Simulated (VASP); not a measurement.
# In2O3 (R-3c) in VASP: a series of runs

The runs below take In2O3 through relaxation of cell and atoms, single point, with PBE.

Everything below comes from runs of VASP 6.6.1. Logs are shortened: lines on timing, memory, paths and dates and some standing lists are left out, and cuts for length are marked.

### 1 The cell of the first run

The structure is trigonal, space group R-3c (No. 167). Conventional cell: a = 5.516 Å, b = 5.516 Å, c = 14.591 Å, α = 90.00°, β = 90.00°, γ = 120.00°. In (site symmetry 3) has 6 O at 2.13 to 2.26 Å within 2.8 Å. O (site symmetry 2) has 4 In at 2.13 to 2.26 Å and 8 O at 2.83 to 3.12 Å within 3.2 Å.

### 2 Relaxation of cell and atoms, PBE

File INCAR:

```
SYSTEM = In2O3
PREC     = Accurate       ! precision mode
ENCUT    = 600            ! plane-wave cutoff, eV
EDIFF    = 1E-6           ! SCF threshold, eV
ISMEAR   = 0              ! smearing method
SIGMA    = 0.02           ! smearing width, eV
LREAL    = .FALSE.        ! projectors in reciprocal space
LASPH    = .TRUE.         ! aspherical terms in the spheres
NELM     = 80             ! most SCF steps
ALGO     = Normal         ! electronic algorithm
ISIF     = 3              ! what is computed and relaxed
LWAVE    = .FALSE.        ! write WAVECAR
LCHARG   = .FALSE.        ! write CHGCAR
GGA      = PE             ! functional
IBRION   = 2              ! ionic algorithm
NSW      = 100            ! ionic steps
EDIFFG   = -0.005         ! ionic threshold
KPAR     = 2
```

File KPOINTS:

```
Automatic mesh
0
G
  6 6 6
  0 0 0
```

File POSCAR:

```
In2O3
1.0
    2.7581043173      1.5923922700      4.8636867567
   -2.7581043173      1.5923922700      4.8636867567
    0.0000000000     -3.1847845400      4.8636867567
In O
4 6
Direct
    0.6428840000      0.6428840000      0.6428840000
    0.8571160000      0.8571160000      0.8571160000
    0.3571160000      0.3571160000      0.3571160000
    0.1428840000      0.1428840000      0.1428840000
    0.0464953000      0.7500000000      0.4535047000
    0.7500000000      0.4535047000      0.0464953000
    0.4535047000      0.0464953000      0.7500000000
    0.9535047000      0.2500000000      0.5464953000
    0.5464953000      0.9535047000      0.2500000000
    0.2500000000      0.5464953000      0.9535047000
```

Potentials or basis: VASP PAW PBE potentials, release 64 (In_d, O).

The run is started by

```bash
$ cat potpaw_PBE.64/In_d/POTCAR potpaw_PBE.64/O/POTCAR > POTCAR
$ mpirun -np 2 vasp_std > vasp.out
```

OUTCAR:

```text
SYSTEM = In2O3
   PREC = Accurate
   ENCUT = 600
   EDIFF = 1E-6
   ISMEAR = 0
   LREAL = .FALSE.
   LASPH = .TRUE.
   NELM = 80
   ISIF = 3
   GGA = PE
   IBRION = 2
   NSW = 100
   EDIFFG = -0.005

 ion  position               nearest neighbor table
   1  0.643  0.643  0.643-  10 2.13   9 2.13   8 2.13   6 2.26   5 2.26   7 2.26   2 3.13   3 3.26
                             3 3.26   3 3.26   2 3.63   2 3.63   2 3.63   4 4.01   4 4.01   4 4.01
   2  0.857  0.857  0.857-   8 2.13   9 2.13  10 2.13   6 2.26   5 2.26   7 2.26   1 3.13   4 3.26
                             4 3.26   4 3.26   1 3.63   1 3.63   1 3.63   3 4.01   3 4.01   3 4.01
   3  0.357  0.357  0.357-   6 2.13   7 2.13   5 2.13   8 2.26  10 2.26   9 2.26   4 3.13   1 3.26
                             1 3.26   1 3.26   4 3.63   4 3.63   4 3.63   2 4.01   2 4.01   2 4.01
   4  0.143  0.143  0.143-   5 2.13   7 2.13   6 2.13   8 2.26  10 2.26   9 2.26   3 3.13   2 3.26
                             2 3.26   2 3.26   3 3.63   3 3.63   3 3.63   1 4.01   1 4.01   1 4.01
   5  0.046  0.750  0.454-   4 2.13   3 2.13   1 2.26   2 2.26
   6  0.750  0.454  0.046-   3 2.13   4 2.13   1 2.26   2 2.26
   7  0.454  0.046  0.750-   3 2.13   4 2.13   1 2.26   2 2.26
   8  0.954  0.250  0.546-   2 2.13   1 2.13   3 2.26   4 2.26
   9  0.546  0.954  0.250-   1 2.13   2 2.13   3 2.26   4 2.26
  10  0.250  0.546  0.954-   1 2.13   2 2.13   3 2.26   4 2.26

  LATTYP: Found a trigonal (rhomboedric) cell.
 ALAT       =     5.8136306585
 COS(alpha) =     0.5498507853

  Lattice vectors:

 A1 = (   2.7581043173,   1.5923922700,   4.8636867567)
 A2 = (  -2.7581043173,   1.5923922700,   4.8636867567)
 A3 = (   0.0000000000,  -3.1847845400,   4.8636867567)

Analysis of symmetry for initial positions (statically):
=====================================================================
 Subroutine PRICEL returns:
 Original cell was already a primitive cell.

 Routine SETGRP: Setting up the symmetry group for a
 trigonal (rhombohedral) supercell.

 Subroutine GETGRP returns: Found 12 space group operations
 (whereof  6 operations were pure point group operations)
 out of a pool of 12 trial point group operations.

The static configuration has the point symmetry S_6 .
 The point group associated with its full space group is D_3d.

Analysis of symmetry for dynamics (positions and initial velocities):
=====================================================================
 Subroutine PRICEL returns:
 Original cell was already a primitive cell.

 Routine SETGRP: Setting up the symmetry group for a
 trigonal (rhombohedral) supercell.

 Subroutine GETGRP returns: Found 12 space group operations
 (whereof  6 operations were pure point group operations)
[... 133 lines left out ...]
   EFERMI =   0.00;   METHOD = LEGACY
   ISMEAR =     0;   SIGMA  =   0.02  broadening in eV -4-tet -1-fermi 0-gaus
   EFERMI_NEDOS =   21; number of points for ismear=-14 and -15
   IALGO  =     38    algorithm
   IMIX   =      4    mixing-type and parameters
     AMIX     =   0.40;   BMIX     =  1.00
     AMIX_MAG =   1.60;   BMIX_MAG =  1.00
  volume/ion in A,a.u.               =      12.82        86.49
  Fermi-wavevector in a.u.,A,eV,Ry     =   1.444253  2.729242 28.379928  2.085866
  Thomas-Fermi vector in A             =   2.562569
   LORBIT       =      0    0 simple, 1 ext, 2 COOP (PROOUT), +10 PAW based schemes
   GGA     = PE    functional components
   LHFCALC =     F    Hartree Fock is set to
   AEXX    =    0.0000 exact exchange contribution
   IVDW    =     0    specifies the selected vdW correction
   LEPSILON=     F    determine dielectric tensor
   LRPA    =     F    only Hartree local field effects (RPA)
 conjugate gradient relaxation of ions
 non-spin polarized calculation
 Gauss-broadening in eV      SIGMA  =   0.02
  energy-cutoff  :      600.00
  volume of cell :      128.17
 maximum number of plane-waves:      4318
 NGX is ok and might be reduce to    48

--------------------------------------- Ionic step        1  -------------------------------------------

 number of electron      88.0000012 magnetization

 Free energy of the ion-electron system (eV)
  ---------------------------------------------------
  ext. energy  EPLUGINS =         0.00000000
  ---------------------------------------------------
  free energy    TOTEN  =       -55.40146714 eV

  energy without entropy =      -55.40146714  energy(sigma->0) =      -55.40146714

------------------------ aborting loop because EDIFF is reached ----------------------------------------

  FORCE on cell =-STRESS in cart. coord.  units (eV):
  Direction    XX          YY          ZZ          XY          YZ          ZX
  --------------------------------------------------------------------------------------
  -------------------------------------------------------------------------------------
  Total        4.8336666      4.8336666      4.2198087      0.0000000     -0.0000000      0.0000000
  in kB       60.4240283     60.4240283     52.7503989      0.0000000     -0.0000000      0.0000000
  external PRESSURE =      57.8661518 kB  Pullay stress =       0.0000000 kB
[... 339 lines left out ...]
--------------------------------------- Ionic step        9  -------------------------------------------

 number of electron      88.0000007 magnetization

 Free energy of the ion-electron system (eV)
  ---------------------------------------------------
  ext. energy  EPLUGINS =         0.00000000
  ---------------------------------------------------
  free energy    TOTEN  =       -55.48019222 eV

  energy without entropy =      -55.48019222  energy(sigma->0) =      -55.48019222

 E-fermi :   5.1782     XC(G=0): -10.9654

 val. band max:        5.0383881085   @ k =  -0.1667   0.1667   0.0000
 cond. band min:       5.9854159469   @ k =   0.0000   0.0000   0.0000
 fundamental gap:      0.9470278384
 Fermi energy:         5.1782171562

 k-point     1 :       0.0000    0.0000    0.0000
  band No.  band energies     occupation
      1     -12.2955      2.00000
      2     -11.4965      2.00000
      3     -11.4965      2.00000
      4     -11.3018      2.00000
      5     -11.3018      2.00000
      6     -11.2220      2.00000
[... 1309 lines left out ...]
     51      13.5830      0.00000
     52      14.2828      0.00000

 [... further k-points ...]

------------------------ aborting loop because EDIFF is reached ----------------------------------------

  FORCE on cell =-STRESS in cart. coord.  units (eV):
  Direction    XX          YY          ZZ          XY          YZ          ZX
  --------------------------------------------------------------------------------------
  -------------------------------------------------------------------------------------
  Total       -0.0383105     -0.0383105      0.0001674      0.0000000     -0.0000000      0.0000000
  in kB       -0.4626054     -0.4626054      0.0020214      0.0000000     -0.0000000      0.0000000
  external PRESSURE =      -0.3077298 kB  Pullay stress =       0.0000000 kB
[... 25 lines left out ...]
  FREE ENERGIE OF THE ION-ELECTRON SYSTEM (eV)
  ---------------------------------------------------
  free  energy   TOTEN  =       -55.4801922189 eV

  energy  without entropy=      -55.4801922189  energy(sigma->0) =      -55.48019222

 reached required accuracy - stopping structural energy minimisation
```

CONTCAR:

```text
In2O3
   1.00000000000000
     2.7900379388125658    1.6108291549748732    4.9204779282190421
    -2.7900379388125658    1.6108291549748732    4.9204779282190421
    -0.0000000000000000   -3.2216583099497464    4.9204779282190421
  In              O
     4     6
Direct
     0.6428274667409281    0.6428274667409281    0.6428274667409281
     0.8571725332590719    0.8571725332590719    0.8571725332590719
     0.3571725332590718    0.3571725332590718    0.3571725332590718
     0.1428274667409282    0.1428274667409282    0.1428274667409282
     0.0464138677431019    0.7500000000000000    0.4535861322568980
     0.7500000000000000    0.4535861322568980    0.0464138677431019
     0.4535861322568980    0.0464138677431019    0.7500000000000000
     0.9535861322568979    0.2500000000000000    0.5464138677431021
     0.5464138677431021    0.9535861322568979    0.2500000000000000
     0.2500000000000000    0.5464138677431021    0.9535861322568979

  0.00000000E+00  0.00000000E+00  0.00000000E+00
  0.00000000E+00  0.00000000E+00  0.00000000E+00
  0.00000000E+00  0.00000000E+00  0.00000000E+00
  0.00000000E+00  0.00000000E+00  0.00000000E+00
  0.00000000E+00  0.00000000E+00  0.00000000E+00
  0.00000000E+00  0.00000000E+00  0.00000000E+00
  0.00000000E+00  0.00000000E+00  0.00000000E+00
  0.00000000E+00  0.00000000E+00  0.00000000E+00
  0.00000000E+00  0.00000000E+00  0.00000000E+00
  0.00000000E+00  0.00000000E+00  0.00000000E+00
```

It took 7.7 min on 2 MPI ranks of Intel Xeon 6975P-C (Granite Rapids), shared host; peak memory 0.45 GiB.

Results:

- Free energy: -55.4802 eV
- Relaxed volume: 13.27 Å³/atom
- Relaxed cell: a = 5.881 Å, b = 5.881 Å, c = 5.881 Å, α = 56.64°, β = 56.64°, γ = 56.64°
- Space group after relaxing (to 0.1 Å): R-3c (No. 167)
- Energy gained by relaxing: 7.9 meV/atom
- Ionic steps: 9
- Pressure after relaxing: 0.0 GPa
- Band gap on the k mesh: 0.95 eV (least direct gap 1.03 eV)

Forces in eV/Å, atoms in the order of the input:
```
In   0.000  0.000  0.001
In   0.000  0.000 -0.001
In   0.000  0.000 -0.001
In   0.000  0.000  0.001
O    0.001  0.002  0.000
O    0.001 -0.002  0.000
O   -0.002  0.000  0.000
O   -0.001 -0.002  0.000
O    0.002  0.000  0.000
O   -0.001  0.002  0.000
```

The path:
```csv
step,energy change (eV),largest force (eV/Å),pressure (GPa),volume (Å³)
1,0.0000,0.0720,5.79,128.17
2,-0.0145,0.0647,-4.58,136.95
3,-0.0786,0.0042,0.00,132.66
4,-0.0786,0.0041,0.12,132.57
5,-0.0787,0.0058,0.08,132.58
6,-0.0787,0.0091,0.08,132.60
7,-0.0787,0.0046,-0.08,132.74
8,-0.0787,0.0060,-0.01,132.69
9,-0.0787,0.0025,-0.03,132.68
```

Final structure:
```cif
data_structure
_symmetry_space_group_name_H-M 'P 1'
_symmetry_Int_Tables_number 1
_cell_length_a 5.8813
_cell_length_b 5.8813
_cell_length_c 5.8813
_cell_angle_alpha 56.639
_cell_angle_beta 56.639
_cell_angle_gamma 56.639
_cell_volume 132.68
loop_
_atom_site_label
_atom_site_type_symbol
_atom_site_fract_x
_atom_site_fract_y
_atom_site_fract_z
_atom_site_occupancy
In1 In 0.64283 0.64283 0.64283 1
In2 In 0.85717 0.85717 0.85717 1
In3 In 0.35717 0.35717 0.35717 1
In4 In 0.14283 0.14283 0.14283 1
O1 O 0.04641 0.75000 0.45359 1
O2 O 0.75000 0.45359 0.04641 1
O3 O 0.45359 0.04641 0.75000 1
O4 O 0.95359 0.25000 0.54641 1
O5 O 0.54641 0.95359 0.25000 1
O6 O 0.25000 0.54641 0.95359 1
```

Caveat: spin-orbit coupling is left out, which moves the levels of the heavy elements.

(Continued in part 2 of 2.)
